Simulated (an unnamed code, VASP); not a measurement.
Sn: VASP beside the unnamed code

The input INCAR:

```
SYSTEM = Sn
ALGO = Normal
EDIFF = 1E-7
ENCUT = 520
GGA = PS
ISIF = 2
ISMEAR = -1
LASPH = .True.
LCHARG = .False.
LREAL = .False.
LWAVE = .False.
NBANDS = 13
NELM = 80
PREC = Accurate
SIGMA = 0.05
```

Contents of KPOINTS:

```
k-points
0
Gamma
  16 16 16
  0 0 0
```

POSCAR

```
Sn
1.0
   -2.0291894110      2.0291894110      1.6607599896
    2.0291894110     -2.0291894110      1.6607599896
    2.0291894110      2.0291894110     -1.6607599896
Sn
1
Direct
    0.0000000000      0.0000000000      0.0000000000
```

Input for the unnamed code:

```yaml
crystal:
  lattice:
    - [-2.029189411, 2.029189411, 1.6607599896]
    - [2.029189411, -2.029189411, 1.6607599896]
    - [2.029189411, 2.029189411, -1.6607599896]
  atoms:
    - { symbol: Sn, position: [0.0, 0.0, 0.0] }
kpoints:
  mp_grid: { grid: [16, 16, 16] }
  band_path:
    path:
      - [0.0, 0.0, 0.0]
      - [0.0, 0.0, 0.5]
      - [-0.5, 0.5, 0.5]
      - [0.0, 0.0, 0.0]
      - [0.4174590337, 0.4174590337, -0.4174590337]
      - [-0.4174590337, 0.5825409663, 0.4174590337]
      - [-0.5, 0.5, 0.5]
      - [0.0, 0.0, 0.5]
      - [0.25, 0.25, 0.25]
    npoints: 5
scf:
  occupations: { method: fermi_dirac, width: 0.05 }
hamiltonian:
  xc: pbesol
  pseudopotentials: { kind: all_electron, lapw: { basis_error: 0.001 } }
output:
  forces: true
  stress: true
  eigenvalues: true
```

Alike in both runs: task single point; functional PBEsol; k mesh 16 × 16 × 16; occupations fermi-dirac, width 0.05 eV; no spin polarisation.

|  | VASP | unnamed code |
| --- | --- | --- |
| version | VASP 6.6.1 | unnamed code |
| potentials or method | VASP PAW PBE potentials, release 64 (Sn_d), cutoff 520 eV | all-electron LAPW, scalar-relativistic |

The unnamed code gave:

```
pressure (GPa)                                                : -1.8
traceless stress, the component that is largest in VASP (GPa) : 0.42
```

Task: Estimate VASP's values.

Result: Pressure (GPa): -1.9; traceless stress, the component that is largest in VASP (GPa): 0.42.

VASP's potentials were made for PBE, not for PBEsol. The unnamed code ran all-electron here, and VASP with PAW potentials.

Time and hardware:

- unnamed code: 14 s of wall time on 1 thread (processor not recorded), started by `dft run input.yaml --threads 1 --pin off --max-ram 2048MiB --backend cpu --events-out ev --progress --plain --runs-dir out`.

Each time is that of a single run on a shared host, so it is rough. A time includes anything else that the run computed. The unnamed code was a development build. These times show the scale of the cost.
